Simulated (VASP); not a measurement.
Set up this calculation in VASP 6.6.1, as the native input.

| Property | Result |
| --- | --- |
| Task | single point |
| Functional | LDA |
| Potentials or basis | VASP PAW LDA potentials, release 64 (Ga_d, P) |
| Cutoff | 520 eV |
| k mesh | 9 × 9 × 9 |
| Occupations | gaussian, width 0.05 eV |
| Spin | no spin polarisation |
| Dipole correction | no |
| Further INCAR settings | ALGO = Normal; EDIFF = 1e-06; NBANDS = 26 |

The structure of GaP lies in POSCAR:

```
GaP
1.0
    1.9465622337      1.1238482296      6.4641942781
   -1.9465622337      1.1238482296      6.4641942781
    0.0000000000     -2.2476964593      6.4641942781
Ga P
2 2
Direct
    0.4359784395      0.4359784395      0.4359784395
    0.5640215605      0.5640215605      0.5640215605
    0.0580350955      0.0580350955      0.0580350955
    0.9419649045      0.9419649045      0.9419649045
```

These files were run (other wordings do the same):

INCAR

```
PREC     = Accurate       # precision mode
ENCUT    = 520            # plane-wave cutoff, eV
EDIFF    = 1E-6           # SCF threshold, eV
ISMEAR   = 0              # smearing method
SIGMA    = 0.05           # smearing width, eV
LREAL    = F              # projectors in reciprocal space
LASPH    = T              # aspherical terms in the spheres
NELM     = 80             # most SCF steps
ALGO     = Normal         # electronic algorithm
ISIF     = 2              # what is computed and relaxed
LWAVE    = F              # write WAVECAR
LCHARG   = F              # write CHGCAR
GGA      = CA             # functional
NBANDS   = 26             # bands
```

KPOINTS

```
Automatic mesh
0
Gamma
  9 9 9
```

Potentials or basis: VASP PAW LDA potentials, release 64 (Ga_d, P).

Run with:

```console
$ cat potpaw_LDA.64/Ga_d/POTCAR potpaw_LDA.64/P/POTCAR > POTCAR
$ mpirun -np 1 vasp_std > vasp.out
```

Results of the run:

```
Pressure               : -5.4 GPa
Largest force          : 0.174 eV/Å
Band gap on the k mesh : 0.79 eV (least direct gap 1.00 eV)
```

Caveat: the cell stands under tension; semilocal functionals underestimate gaps, and a narrow one can read as zero.

Wall time 7.1 min on 1 thread of Intel(R) Xeon(R) Platinum 8259CL CPU @ 2.50GHz (Skylake/Cascade Lake), with other jobs on the host, peak memory 0.39 GiB.
